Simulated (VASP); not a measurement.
# Nb (Im-3m) in VASP: relaxation of cell and atoms with r2SCAN

Aim: the relaxation of cell and atoms of Nb with r2SCAN.

All numbers are computed with VASP 6.6.1; they aren't measurements. Logs are shortened: lines on timing, memory, paths and dates and some standing lists are left out, and cuts for length are marked.

### Step 1. The cell of the first run

The structure is cubic, space group Im-3m (No. 229). Conventional cell: a = 3.318 Å, b = 3.318 Å, c = 3.318 Å, α = 90.00°, β = 90.00°, γ = 90.00°. Nb (site symmetry m-3m) has 14 Nb at 2.87 to 3.32 Å within 3.8 Å.

### Step 2. Relaxation of cell and atoms, r2SCAN

POSCAR

```
Nb
1.0
   -1.6588161896      1.6588161896      1.6588161896
    1.6588161896     -1.6588161896      1.6588161896
    1.6588161896      1.6588161896     -1.6588161896
Nb
1
Direct
    0.0000000000      0.0000000000      0.0000000000
```

INCAR.step1

```
SYSTEM = Nb
PREC     = Accurate       ! precision mode
ENCUT    = 600            ! plane-wave cutoff, eV
ISMEAR   = 0              ! smearing method
SIGMA    = 0.1            ! smearing width, eV
LREAL    = .False.        ! projectors in reciprocal space
LASPH    = .True.         ! aspherical terms in the spheres
NELM     = 80             ! most SCF steps
GGA      = PE             ! functional
ALGO     = Normal         ! electronic algorithm
EDIFF    = 1E-4           ! SCF threshold, eV
LWAVE    = .True.         ! write WAVECAR
LCHARG   = .False.        ! write CHGCAR
```

INCAR.step2

```
SYSTEM = Nb
PREC     = Accurate       ! precision mode
ENCUT    = 600            ! plane-wave cutoff, eV
EDIFF    = 1E-6           ! SCF threshold, eV
ISMEAR   = 0              ! smearing method
SIGMA    = 0.1            ! smearing width, eV
LREAL    = .False.        ! projectors in reciprocal space
LASPH    = .True.         ! aspherical terms in the spheres
NELM     = 80             ! most SCF steps
ALGO     = Normal         ! electronic algorithm
ISIF     = 3              ! what is computed and relaxed
LWAVE    = .False.        ! write WAVECAR
LCHARG   = .False.        ! write CHGCAR
METAGGA  = R2SCAN         ! meta-GGA
LMIXTAU  = .True.       
IBRION   = 2              ! ionic algorithm
NSW      = 100            ! ionic steps
EDIFFG   = -0.005         ! ionic threshold
ISTART   = 1
```

KPOINTS

```
Automatic mesh
0
Gamma
  18 18 18
  0 0 0
```

Potentials or basis: VASP PAW PBE potentials, release 64 (Nb_sv).

The run is started by

```
cat potpaw_PBE.64/Nb_sv/POTCAR > POTCAR
cp INCAR.step1 INCAR
mpirun -np 1 vasp_std > vasp.out
cp INCAR.step2 INCAR
mpirun -np 1 vasp_std > vasp.out
```

OUTCAR:

```text
SYSTEM = Nb
   PREC = Accurate
   ENCUT = 600
   EDIFF = 1E-6
   ISMEAR = 0
   LREAL = .False.
   LASPH = .True.
   NELM = 80
   ISIF = 3
   METAGGA = R2SCAN
   IBRION = 2
   NSW = 100
   EDIFFG = -0.005
   ISTART = 1

 ion  position               nearest neighbor table
   1  0.000  0.000  0.000-

  LATTYP: Found a body centered cubic cell.
 ALAT       =     3.3176323792

  Lattice vectors:

 A1 = (  -1.6588161896,   1.6588161896,   1.6588161896)
 A2 = (   1.6588161896,  -1.6588161896,   1.6588161896)
 A3 = (   1.6588161896,   1.6588161896,  -1.6588161896)

Analysis of symmetry for initial positions (statically):
=====================================================================
 Subroutine PRICEL returns:
 Original cell was already a primitive cell.

 Routine SETGRP: Setting up the symmetry group for a
 body centered cubic supercell.

 Subroutine GETGRP returns: Found 48 space group operations
 (whereof 48 operations were pure point group operations)
 out of a pool of 48 trial point group operations.

The static configuration has the point symmetry O_h .

Analysis of symmetry for dynamics (positions and initial velocities):
=====================================================================
 Subroutine PRICEL returns:
 Original cell was already a primitive cell.

 Routine SETGRP: Setting up the symmetry group for a
 body centered cubic supercell.

 Subroutine GETGRP returns: Found 48 space group operations
 (whereof 48 operations were pure point group operations)
 out of a pool of 48 trial point group operations.

The dynamic configuration has the point symmetry O_h .

 Subroutine INISYM returns: Found 48 space group operations
 (whereof 48 operations are pure point group operations),
 and found     1 'primitive' translations

----------------------------------------------------------------------------------------

                                     Primitive cell

  volume of cell :      18.2581

  direct lattice vectors                    reciprocal lattice vectors
    -1.658816190  1.658816190  1.658816190     0.000000000  0.301419773  0.301419773
     1.658816190 -1.658816190  1.658816190     0.301419773  0.000000000  0.301419773
     1.658816190  1.658816190 -1.658816190     0.301419773  0.301419773  0.000000000

  length of vectors
     2.873153921  2.873153921  2.873153921     0.426271932  0.426271932  0.426271932

  position of ions in fractional coordinates (direct lattice)
     0.000000000  0.000000000  0.000000000

  ion indices of the primitive-cell ions
   primitive index   ion index
                 1           1

----------------------------------------------------------------------------------------

 KPOINTS: Automatic mesh

Automatic generation of k-mesh.
 Grid dimensions read from file:
 generate k-points for:   18   18   18

 Generating k-lattice:

  Cartesian coordinates                     Fractional coordinates (reciprocal lattice)
     0.000000000  0.016745543  0.016745543     0.055555556  0.000000000  0.000000000
     0.016745543  0.000000000  0.016745543     0.000000000  0.055555556  0.000000000
     0.016745543  0.016745543  0.000000000     0.000000000  0.000000000  0.055555556

  Length of vectors
     0.023681774  0.023681774  0.023681774

  Shift w.r.t. Gamma in fractional coordinates (k-lattice)
     0.000000000  0.000000000  0.000000000

 Subroutine IBZKPT returns following result:
 ===========================================

 Found    195 irreducible k-points:

 Following reciprocal coordinates:
            Coordinates               Weight
  0.000000  0.000000  0.000000      1.000000
  0.055556  0.000000  0.000000     12.000000
  0.111111  0.000000  0.000000     12.000000
  0.166667  0.000000  0.000000     12.000000
  0.222222  0.000000  0.000000     12.000000
  0.277778  0.000000  0.000000     12.000000
[... 16 lines left out ...]
  0.333333  0.111111  0.000000     48.000000
  0.388889  0.111111  0.000000     48.000000
 [... further k-points ...]
   k-points           NKPTS =    195   k-points in BZ     NKDIM =    195   number of bands    NBANDS=     10
   number of dos      NEDOS =    301   number of ions     NIONS =      1
   total plane-waves  NPLWV =  13824
   dimension x,y,z NGX =    24 NGY =   24 NGZ =   24
   dimension x,y,z NGXF=    48 NGYF=   48 NGZF=   48
   ions per type =               1
   NGX,Y,Z   is equivalent  to a cutoff of  13.89, 13.89, 13.89 a.u.
   NGXF,Y,Z  is equivalent  to a cutoff of  27.77, 27.77, 27.77 a.u.
 SYSTEM =  Nb
   PREC   = accura    normal or accurate (medium, high low for compatibility)
   ISTART =      1    job   : 0-new  1-cont  2-samecut
   ICHARG =      0    charge: 1-file 2-atom 10-const
   ISPIN  =      1    spin polarized calculation?
   LNONCOLLINEAR =      F non collinear calculations
   LSORBIT =      F    spin-orbit coupling
   LASPH  =      T    aspherical Exc in radial PAW
   ENCUT  =  600.0 eV  44.10 Ry    6.64 a.u.   5.74  5.74  5.74*2*pi/ulx,y,z
   NELM   =     80;   NELMIN=  2; NELMDL=  0     # of ELM steps
   EDIFF  = 0.1E-05   stopping-criterion for ELM
   LREAL  =      F    real-space projection
   EDIFFG = -.5E-02   stopping-criterion for IOM
   NSW    =    100    number of steps for IOM
   IBRION =      2    ionic relax: 0-MD 1-quasi-New 2-CG
   NFREE  =      1    steps in history (QN), initial steepest desc. (CG)
   ISIF   =      3    stress and relaxation
   ISYM   =      2    0-nonsym 1-usesym 2-fastsym
   POTIM  = 0.5000    time-step for ionic-motion
   TEBEG  =    0.0;   TEEND  =   0.0 temperature during run
   PSTRESS=    0.0 pullay stress
   NELECT =      13.0000    total number of electrons
   NUPDOWN=      -1.0000    fix difference up-down
   EMIN   =  10.00;   EMAX   =-10.00  energy-range for DOS
   EFERMI =   0.00;   METHOD = LEGACY
   ISMEAR =     0;   SIGMA  =   0.10  broadening in eV -4-tet -1-fermi 0-gaus
   EFERMI_NEDOS =   21; number of points for ismear=-14 and -15
   IALGO  =     38    algorithm
   IMIX   =      4    mixing-type and parameters
     AMIX     =   0.40;   BMIX     =  1.00
     AMIX_MAG =   1.60;   BMIX_MAG =  1.00
  volume/ion in A,a.u.               =      18.26       123.21
  Fermi-wavevector in a.u.,A,eV,Ry     =   1.461855  2.762506 29.075930  2.137021
  Thomas-Fermi vector in A             =   2.578137
   LORBIT       =      0    0 simple, 1 ext, 2 COOP (PROOUT), +10 PAW based schemes
   METAGGA = R2SCAN    functional components
   LHFCALC =     F    Hartree Fock is set to
   AEXX    =    0.0000 exact exchange contribution
   IVDW    =     0    specifies the selected vdW correction
   LEPSILON=     F    determine dielectric tensor
   LRPA    =     F    only Hartree local field effects (RPA)
 conjugate gradient relaxation of ions
 non-spin polarized calculation
 Gauss-broadening in eV      SIGMA  =   0.10
  energy-cutoff  :      600.00
  volume of cell :       18.26
 maximum number of plane-waves:       623
   NGX = 11   NGY = 11   NGZ = 11

--------------------------------------- Ionic step        1  -------------------------------------------

 number of electron      12.9999999 magnetization

 Free energy of the ion-electron system (eV)
  ---------------------------------------------------
  ext. energy  EPLUGINS =         0.00000000
  ---------------------------------------------------
  free energy    TOTEN  =       -24.84373485 eV

  energy without entropy =      -24.83581367  energy(sigma->0) =      -24.83977426

------------------------ aborting loop because EDIFF is reached ----------------------------------------

  FORCE on cell =-STRESS in cart. coord.  units (eV):
  Direction    XX          YY          ZZ          XY          YZ          ZX
  --------------------------------------------------------------------------------------
  -------------------------------------------------------------------------------------
  Total       -0.2462942     -0.2462942     -0.2462942      0.0000000      0.0000000     -0.0000000
  in kB      -21.6127485    -21.6127485    -21.6127485      0.0000000      0.0000000     -0.0000000
  external PRESSURE =     -21.6127485 kB  Pullay stress =       0.0000000 kB

 VOLUME and BASIS-vectors are now :
 -----------------------------------------------------------------------------
  energy-cutoff  :      600.00
  volume of cell :       18.26
      direct lattice vectors                 reciprocal lattice vectors
    -1.658816190  1.658816190  1.658816190     0.000000000  0.301419773  0.301419773
     1.658816190 -1.658816190  1.658816190     0.301419773  0.000000000  0.301419773
     1.658816190  1.658816190 -1.658816190     0.301419773  0.301419773  0.000000000
[... 36 lines left out ...]
 POSITION                                       TOTAL-FORCE (eV/Angst)
 -----------------------------------------------------------------------------------
      1.63911      1.63911      1.63911         0.000000     -0.000000      0.000000
 -----------------------------------------------------------------------------------
    total drift:                               -0.000000     -0.000000      0.000000

  FREE ENERGIE OF THE ION-ELECTRON SYSTEM (eV)
  ---------------------------------------------------
  free  energy   TOTEN  =       -24.8399899258 eV

  energy  without entropy=      -24.8321726270  energy(sigma->0) =      -24.83608128

--------------------------------------- Ionic step        3  -------------------------------------------

 number of electron      13.0000000 magnetization

 Free energy of the ion-electron system (eV)
  ---------------------------------------------------
  ext. energy  EPLUGINS =         0.00000000
  ---------------------------------------------------
  free energy    TOTEN  =       -24.84530925 eV

  energy without entropy =      -24.83735216  energy(sigma->0) =      -24.84133070

 E-fermi :  11.1006     XC(G=0): -13.6211

 val. band max:       11.0967885447   @ k =  -0.2222   0.2778   0.1111
 cond. band min:      11.1143825274   @ k =  -0.3333   0.4444   0.0556
 fundamental gap:      0.0175939826
 Fermi energy:        11.1006059156

 k-point     1 :       0.0000    0.0000    0.0000
  band No.  band energies     occupation
      1     -45.0370      2.00000
      2     -19.5779      2.00000
      3     -19.5779      2.00000
      4     -19.5779      2.00000
      5       4.8359      2.00000
      6      11.5654      0.00000
      7      11.5654      0.00000
      8      11.5654      0.00000
      9      14.6853      0.00000
     10      14.6853      0.00000

 k-point     2 :       0.0556    0.0000    0.0000
  band No.  band energies     occupation
      1     -45.0291      2.00000
      2     -19.6250      2.00000
      3     -19.5920      2.00000
      4     -19.5783      2.00000
      5       4.9702      2.00000
      6      11.4809      0.00000
      7      11.5444      0.00000
      8      11.6923      0.00000
      9      14.5520      0.00000
     10      14.6842      0.00000
[... 274 lines left out ...]
 k-point    24 :       0.3889    0.1111    0.0000
  band No.  band energies     occupation
      1     -44.7690      2.00000
      2     -20.9318      2.00000
      3     -20.0703      2.00000
      4     -19.6538      2.00000
      5       7.6249      2.00000
      6       9.5485      2.00000
      7      12.2089      0.00000
      8      14.5336      0.00000
      9      15.6662      0.00000
     10      18.1368      0.00000

 [... further k-points ...]

------------------------ aborting loop because EDIFF is reached ----------------------------------------

  FORCE on cell =-STRESS in cart. coord.  units (eV):
  Direction    XX          YY          ZZ          XY          YZ          ZX
  --------------------------------------------------------------------------------------
  -------------------------------------------------------------------------------------
  Total       -0.0012596     -0.0012596     -0.0012596      0.0000000      0.0000000      0.0000000
  in kB       -0.1119345     -0.1119345     -0.1119345      0.0000000      0.0000000      0.0000000
  external PRESSURE =      -0.1119345 kB  Pullay stress =       0.0000000 kB

 VOLUME and BASIS-vectors are now :
 -----------------------------------------------------------------------------
  energy-cutoff  :      600.00
  volume of cell :       18.03
      direct lattice vectors                 reciprocal lattice vectors
    -1.651856842  1.651856842  1.651856842     0.000000000  0.302689669  0.302689669
     1.651856842 -1.651856842  1.651856842     0.302689669  0.000000000  0.302689669
     1.651856842  1.651856842 -1.651856842     0.302689669  0.302689669  0.000000000

 POSITION                                       TOTAL-FORCE (eV/Angst)
 -----------------------------------------------------------------------------------
      0.00000      0.00000      0.00000         0.000000      0.000000      0.000000
 -----------------------------------------------------------------------------------
    total drift:                                0.000000     -0.000000     -0.000000

  FREE ENERGIE OF THE ION-ELECTRON SYSTEM (eV)
  ---------------------------------------------------
  free  energy   TOTEN  =       -24.8453092469 eV

  energy  without entropy=      -24.8373521592  energy(sigma->0) =      -24.84133070

 reached required accuracy - stopping structural energy minimisation
```

Wall time 4.8 min (1 thread of Intel Xeon Platinum 8259CL at 2.50GHz (Skylake/Cascade Lake), shared host); peak memory 0.18 GiB.

Results:

* Free energy: -24.8453 eV
* Relaxed volume: 18.03 Å³/atom
* Relaxed cell: a = 2.861 Å, b = 2.861 Å, c = 2.861 Å, α = 109.47°, β = 109.47°, γ = 109.47°
* Space group after relaxing (to 0.1 Å): Im-3m (No. 229)
* Energy gained by relaxing: 1.6 meV/atom
* Ionic steps: 3
* Pressure after relaxing: 0.0 GPa
* Band gap on the k mesh: zero (an odd number of electrons rules out a gap without spin polarisation)

Step by step:
| step | energy change (eV) | largest force (eV/Å) | pressure (GPa) | volume (Å³) |
| --- | --- | --- | --- | --- |
| 1 | 0.0000 | 0.0000 | -2.16 | 18.26 |
| 2 | 0.0037 | 0.0000 | 4.20 | 17.61 |
| 3 | -0.0016 | 0.0000 | -0.01 | 18.03 |

Final structure:
```cif
data_structure
_symmetry_space_group_name_H-M 'P 1'
_symmetry_Int_Tables_number 1
_cell_length_a 2.8611
_cell_length_b 2.8611
_cell_length_c 2.8611
_cell_angle_alpha 109.471
_cell_angle_beta 109.471
_cell_angle_gamma 109.471
_cell_volume 18.03
loop_
_atom_site_label
_atom_site_type_symbol
_atom_site_fract_x
_atom_site_fract_y
_atom_site_fract_z
_atom_site_occupancy
Nb1 Nb 0.00000 0.00000 0.00000 1
```

Caveat: the PAW data sets were made with another functional, which shifts forces and pressure a little.
